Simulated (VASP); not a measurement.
# P (P2/m) in VASP: notebook

P is run at these levels: PBEsol; tasks: single point.

Everything below comes from runs of VASP 6.6.1. Logs are shortened: lines on timing, memory, paths and dates and some standing lists are left out, and cuts for length are marked.

### Step 1. The cell of the first run

The typed cell holds 2 atoms: a = 2.070 Å, b = 2.435 Å, c = 4.793 Å, α = 90.00°, β = 89.96°, γ = 90.00°.

### Step 2. Single point, PBEsol (strain -0.1500 x Voigt [1, 0, 0, 0, 0, 0])

The input, INCAR:

```
PREC     = Accurate       # precision mode
ENCUT    = 520            # plane-wave cutoff, eV
EDIFF    = 1E-6           # SCF threshold, eV
ISMEAR   = 0              # smearing method
SIGMA    = 0.15           # smearing width, eV
LREAL    = F              # projectors in reciprocal space
LASPH    = T              # aspherical terms in the spheres
NELM     = 80             # most SCF steps
ALGO     = Normal         # electronic algorithm
ISIF     = 2              # what is computed and relaxed
LWAVE    = F              # write WAVECAR
LCHARG   = F              # write CHGCAR
GGA      = PS             # functional
NBANDS   = 12             # bands
```

The input, KPOINTS:

```
Automatic mesh
0
Gamma
  24 24 12
```

The input, POSCAR:

```
P
1.0
    2.0695265887      0.0000000000      0.0052449061
    0.0000000000      2.4346254890      0.0000000000
   -0.0084168760      0.0000000000      4.7929475526
P
2
Direct
    0.0000000000      0.0000000000      0.2500000000
    1.0000000000      0.0000000000      0.7500000000
```

Potentials or basis: VASP PAW PBE potentials, release 64 (P).

Run with:

```bash
$ cat potpaw_PBE.64/P/POTCAR > POTCAR
$ mpirun -np 1 vasp_std > vasp.out
```

OUTCAR:

```text
PREC = Accurate
   ENCUT = 520
   EDIFF = 1E-6
   ISMEAR = 0
   LREAL = F
   LASPH = T
   NELM = 80
   ISIF = 2
   GGA = PS

 ion  position               nearest neighbor table
   1  0.000  0.000  0.250-   2 2.40   2 2.40
   2  0.000  0.000  0.750-   1 2.40   1 2.40

  LATTYP: Found a simple monoclinic cell.
 ALAT       =     2.0695332349
 B/A-ratio  =     1.1764128490
 C/A-ratio  =     2.3159593971
 COS(beta)  =    -0.0007782510

  Lattice vectors:

 A1 = (   2.0695265887,   0.0000000000,   0.0052449061)
 A2 = (   0.0000000000,  -2.4346254890,   0.0000000000)
 A3 = (   0.0084168760,   0.0000000000,  -4.7929475526)

Analysis of symmetry for initial positions (statically):
=====================================================================
 Subroutine PRICEL returns following result:

  LATTYP: Found a simple monoclinic cell.
 ALAT       =     2.0695332349
 B/A-ratio  =     1.1764128490
 C/A-ratio  =     1.1579796986
 COS(beta)  =    -0.0007782510

  Lattice vectors:

 A1 = (   2.0695265887,   0.0000000000,   0.0052449061)
 A2 = (   0.0000000000,  -2.4346254890,   0.0000000000)
 A3 = (   0.0042084380,   0.0000000000,  -2.3964737763)

   2 primitive cells build up your supercell.

 Routine SETGRP: Setting up the symmetry group for a
 simple monoclinic supercell.

 Subroutine GETGRP returns: Found  4 space group operations
 (whereof  4 operations were pure point group operations)
 out of a pool of  4 trial point group operations.

The static configuration has the point symmetry C_2h.

Analysis of symmetry for dynamics (positions and initial velocities):
=====================================================================
 Subroutine PRICEL returns following result:

  LATTYP: Found a simple monoclinic cell.
 ALAT       =     2.0695332349
 B/A-ratio  =     1.1764128490
 C/A-ratio  =     1.1579796986
 COS(beta)  =    -0.0007782510

  Lattice vectors:

 A1 = (   2.0695265887,   0.0000000000,   0.0052449061)
 A2 = (   0.0000000000,  -2.4346254890,   0.0000000000)
 A3 = (   0.0042084380,   0.0000000000,  -2.3964737763)

   2 primitive cells build up your supercell.

 Routine SETGRP: Setting up the symmetry group for a
 simple monoclinic supercell.

 Subroutine GETGRP returns: Found  4 space group operations
 (whereof  4 operations were pure point group operations)
 out of a pool of  4 trial point group operations.

The dynamic configuration has the point symmetry C_2h.

 Subroutine INISYM returns: Found  4 space group operations
 (whereof  4 operations are pure point group operations),
 and found     2 'primitive' translations

----------------------------------------------------------------------------------------

                                     Primitive cell

  volume of cell :      12.0747

  direct lattice vectors                    reciprocal lattice vectors
     2.069526589  0.000000000  0.005244906     0.483200146  0.000000000  0.000848546
     0.000000000 -2.434625489  0.000000000     0.000000000 -0.410740791  0.000000000
     0.004208438  0.000000000 -2.396473776     0.001057529  0.000000000 -0.417277902

  length of vectors
     2.069533235  2.434625489  2.396477472     0.483200891  0.410740791  0.417279242

  position of ions in fractional coordinates (direct lattice)
     1.000000000  0.000000000  0.500000000

  ion indices of the primitive-cell ions
   primitive index   ion index
                 1           1

----------------------------------------------------------------------------------------

 KPOINTS: Automatic mesh

Automatic generation of k-mesh.
 Grid dimensions read from file:
 generate k-points for:   24   24   12

 Generating k-lattice:

  Cartesian coordinates                     Fractional coordinates (reciprocal lattice)
     0.020133339  0.000000000  0.000035356     0.041666667  0.000000000  0.000000000
     0.000000000  0.017114200  0.000000000     0.000000000  0.041666667  0.000000000
    -0.000044064  0.000000000  0.017386579    -0.000000000  0.000000000  0.083333333

  Length of vectors
     0.020133370  0.017114200  0.017386635

  Shift w.r.t. Gamma in fractional coordinates (k-lattice)
     0.000000000  0.000000000  0.000000000

 Subroutine IBZKPT returns following result:
 ===========================================

 Found   1898 irreducible k-points:

 Following reciprocal coordinates:
            Coordinates               Weight
  0.000000  0.000000  0.000000      1.000000
  0.041667  0.000000  0.000000      2.000000
  0.083333  0.000000  0.000000      2.000000
  0.125000  0.000000  0.000000      2.000000
  0.166667  0.000000  0.000000      2.000000
  0.208333  0.000000  0.000000      2.000000
[... 16 lines left out ...]
  0.375000  0.041667  0.000000      4.000000
  0.416667  0.041667  0.000000      4.000000
 [... further k-points ...]
   k-points           NKPTS =   1898   k-points in BZ     NKDIM =   1898   number of bands    NBANDS=     12
   number of dos      NEDOS =    301   number of ions     NIONS =      2
   total plane-waves  NPLWV =  10368
   dimension x,y,z NGX =    16 NGY =   18 NGZ =   36
   dimension x,y,z NGXF=    32 NGYF=   36 NGZF=   72
   ions per type =               2
   NGX,Y,Z   is equivalent  to a cutoff of  12.85, 12.29, 12.49 a.u.
   NGXF,Y,Z  is equivalent  to a cutoff of  25.71, 24.58, 24.97 a.u.
 SYSTEM =  unknown system
   PREC   = accura    normal or accurate (medium, high low for compatibility)
   ISTART =      0    job   : 0-new  1-cont  2-samecut
   ICHARG =      2    charge: 1-file 2-atom 10-const
   ISPIN  =      1    spin polarized calculation?
   LNONCOLLINEAR =      F non collinear calculations
   LSORBIT =      F    spin-orbit coupling
   LASPH  =      T    aspherical Exc in radial PAW
   ENCUT  =  520.0 eV  38.22 Ry    6.18 a.u.   3.85  4.53  8.91*2*pi/ulx,y,z
   NELM   =     80;   NELMIN=  2; NELMDL= -5     # of ELM steps
   EDIFF  = 0.1E-05   stopping-criterion for ELM
   LREAL  =      F    real-space projection
   EDIFFG = 0.1E-04   stopping-criterion for IOM
   NSW    =      0    number of steps for IOM
   IBRION =     -1    ionic relax: 0-MD 1-quasi-New 2-CG
   NFREE  =      0    steps in history (QN), initial steepest desc. (CG)
   ISIF   =      2    stress and relaxation
   ISYM   =      2    0-nonsym 1-usesym 2-fastsym
   POTIM  = 0.5000    time-step for ionic-motion
   TEBEG  =    0.0;   TEEND  =   0.0 temperature during run
   PSTRESS=    0.0 pullay stress
   NELECT =      10.0000    total number of electrons
   NUPDOWN=      -1.0000    fix difference up-down
   EMIN   =  10.00;   EMAX   =-10.00  energy-range for DOS
   EFERMI =   0.00;   METHOD = LEGACY
   ISMEAR =     0;   SIGMA  =   0.15  broadening in eV -4-tet -1-fermi 0-gaus
   EFERMI_NEDOS =   21; number of points for ismear=-14 and -15
   IALGO  =     38    algorithm
   IMIX   =      4    mixing-type and parameters
     AMIX     =   0.40;   BMIX     =  1.00
     AMIX_MAG =   1.60;   BMIX_MAG =  1.00
  volume/ion in A,a.u.               =      12.07        81.48
  Fermi-wavevector in a.u.,A,eV,Ry     =   1.220222  2.305886 20.258287  1.488942
  Thomas-Fermi vector in A             =   2.355447
   LORBIT       =      0    0 simple, 1 ext, 2 COOP (PROOUT), +10 PAW based schemes
   GGA     = PS    functional components
   LHFCALC =     F    Hartree Fock is set to
   AEXX    =    0.0000 exact exchange contribution
   IVDW    =     0    specifies the selected vdW correction
   LEPSILON=     F    determine dielectric tensor
   LRPA    =     F    only Hartree local field effects (RPA)
 non-spin polarized calculation
 Gauss-broadening in eV      SIGMA  =   0.15
  energy-cutoff  :      520.00
  volume of cell :       24.15
 maximum number of plane-waves:       678
   NGX =  7   NGY =  9   NGZ = 17

 number of electron      10.0000000 magnetization

 number of electron       9.9999999 magnetization

 Free energy of the ion-electron system (eV)
  ---------------------------------------------------
  ext. energy  EPLUGINS =         0.00000000
  ---------------------------------------------------
  free energy    TOTEN  =       -10.60432338 eV

  energy without entropy =      -10.59755683  energy(sigma->0) =      -10.60094011

 E-fermi :  12.3734     XC(G=0): -12.1768

 val. band max:       12.3715288456   @ k =   0.2083   0.1250   0.1667
 cond. band min:      12.3752924982   @ k =   0.4583   0.2500   0.3333
 fundamental gap:      0.0037636526
 Fermi energy:        12.3734391962

 k-point     1 :       0.0000    0.0000    0.0000
  band No.  band energies     occupation
      1      -6.2989      2.00000
      2      -1.8722      2.00000
      3       1.9030      2.00000
      4      15.5866      0.00000
      5      16.2614      0.00000
      6      17.7408      0.00000
      7      18.6041      0.00000
      8      18.8758      0.00000
      9      21.0584      0.00000
     10      24.3564      0.00000
     11      25.1855      0.00000
     12      27.3198      0.00000

 k-point     2 :       0.0417    0.0000    0.0000
  band No.  band energies     occupation
      1      -6.2413      2.00000
      2      -1.8158      2.00000
      3       1.9577      2.00000
      4      15.6361      0.00000
      5      16.3105      0.00000
      6      17.7870      0.00000
      7      18.5604      0.00000
      8      18.6509      0.00000
      9      20.8545      0.00000
     10      24.1984      0.00000
     11      25.2383      0.00000
     12      27.1004      0.00000

 k-point     3 :       0.0833    0.0000    0.0000
  band No.  band energies     occupation
      1      -6.0684      2.00000
      2      -1.6468      2.00000
      3       2.1219      2.00000
      4      15.7842      0.00000
      5      16.4578      0.00000
      6      17.5738      0.00000
      7      18.0090      0.00000
      8      18.7913      0.00000
      9      20.2310      0.00000
     10      23.9788      0.00000
     11      25.3961      0.00000
     12      26.7113      0.00000
[... 286 lines left out ...]
 k-point    23 :       0.3750    0.0417    0.0000
  band No.  band energies     occupation
      1      -1.6570      2.00000
      2       2.6009      2.00000
      3       6.1717      2.00000
      4       6.2167      2.00000
      5      10.2917      2.00000
      6      15.3976      0.00000
      7      18.7547      0.00000
      8      20.1715      0.00000
      9      21.9970      0.00000
     10      22.1871      0.00000
     11      26.5201      0.00000
     12      27.9799      0.00000

 k-point    24 :       0.4167    0.0417    0.0000
  band No.  band energies     occupation
      1      -0.5980      2.00000
      2       3.5796      2.00000
      3       4.6400      2.00000
      4       7.0941      2.00000
      5       8.8941      2.00000
      6      13.9525      0.00000
      7      19.5617      0.00000
      8      20.9910      0.00000
      9      22.8086      0.00000
     10      22.8183      0.00000
     11      25.5990      0.00000
     12      26.8845      0.00000

 [... further k-points ...]

------------------------ aborting loop because EDIFF is reached ----------------------------------------

  FORCE on cell =-STRESS in cart. coord.  units (eV):
  Direction    XX          YY          ZZ          XY          YZ          ZX
  --------------------------------------------------------------------------------------
  -------------------------------------------------------------------------------------
  Total       14.1696488      1.3732743      2.0237768      0.0000000      0.0000000      0.0196305
  in kB      940.0736620     91.1087515    134.2658043      0.0000000      0.0000000      1.3023707
  external PRESSURE =     388.4827393 kB  Pullay stress =       0.0000000 kB

 VOLUME and BASIS-vectors are now :
 -----------------------------------------------------------------------------
  energy-cutoff  :      520.00
  volume of cell :       24.15
      direct lattice vectors                 reciprocal lattice vectors
     2.069526589  0.000000000  0.005244906     0.483200146  0.000000000  0.000848546
     0.000000000  2.434625489  0.000000000     0.000000000  0.410740791  0.000000000
    -0.008416876  0.000000000  4.792947553    -0.000528764  0.000000000  0.208638951

 POSITION                                       TOTAL-FORCE (eV/Angst)
 -----------------------------------------------------------------------------------
     -0.00210      0.00000      1.19824        -0.000000      0.000000     -0.000000
     -0.00631      0.00000      3.59471         0.000000      0.000000      0.000000
 -----------------------------------------------------------------------------------
    total drift:                               -0.000000      0.000000     -0.000000

  FREE ENERGIE OF THE ION-ELECTRON SYSTEM (eV)
  ---------------------------------------------------
  free  energy   TOTEN  =       -10.6043233836 eV

  energy  without entropy=      -10.5975568294  energy(sigma->0) =      -10.60094011
```

It took 2.9 min on 1 thread of Intel Xeon 6975P-C (Granite Rapids), shared host; peak memory 0.48 GiB.

What came out:

| Quantity | Value |
| --- | --- |
| Free energy | -10.6043 eV |
| Pressure | 38.8 GPa |
| Band gap on the k mesh | zero (bands 5 and 6 overlap by 8.01 eV) |

Stress tensor (GPa, compression positive):
```
94.01  0.00  0.13
 0.00  9.11  0.00
 0.13  0.00 13.43
```

Levels at points of the mesh, in eV from the Fermi level:
| k point | band 2 | band 3 | band 4 | band 5 | band 6 | band 7 | band 8 | band 9 |
| --- | --- | --- | --- | --- | --- | --- | --- | --- |
| (0.00, 0.00, 0.00) | -14.25 | -10.47 | 3.21 | 3.89 | 5.37 | 6.23 | 6.50 | 8.68 |
| (0.50, 0.00, 0.00) | -10.44 | -7.22 | -5.46 | -4.19 | -0.04 | 9.03 | 9.69 | 10.45 |
| (0.00, 0.50, 0.00) | -10.43 | -9.88 | -7.13 | -6.82 | -0.58 | 6.66 | 8.72 | 13.50 |
| (0.50, 0.50, 0.00) | -5.85 | -4.53 | -4.11 | -1.14 | -0.80 | -0.03 | 1.08 | 3.22 |
| (0.00, 0.00, 0.50) | -17.22 | -4.71 | -4.71 | 4.35 | 4.35 | 7.00 | 7.00 | 13.07 |
| (0.50, 0.00, 0.50) | -9.23 | -9.22 | -9.22 | 2.03 | 2.03 | 4.90 | 4.90 | 10.09 |
| (0.00, 0.50, 0.50) | -13.10 | -9.12 | -9.12 | -1.32 | -1.32 | 4.75 | 4.75 | 15.74 |
| (0.50, 0.50, 0.50) | -6.32 | -4.41 | -4.41 | -2.88 | -2.88 | 1.30 | 1.30 | 6.58 |

Caveat: the cell differs from its parent crystal (strain -0.1500 x Voigt [1, 0, 0, 0, 0, 0]); the stress differs along the axes, from 9 to 94 GPa; the PAW data sets were made with another functional, which shifts forces and pressure a little.

(Continued in part 2 of 2.)
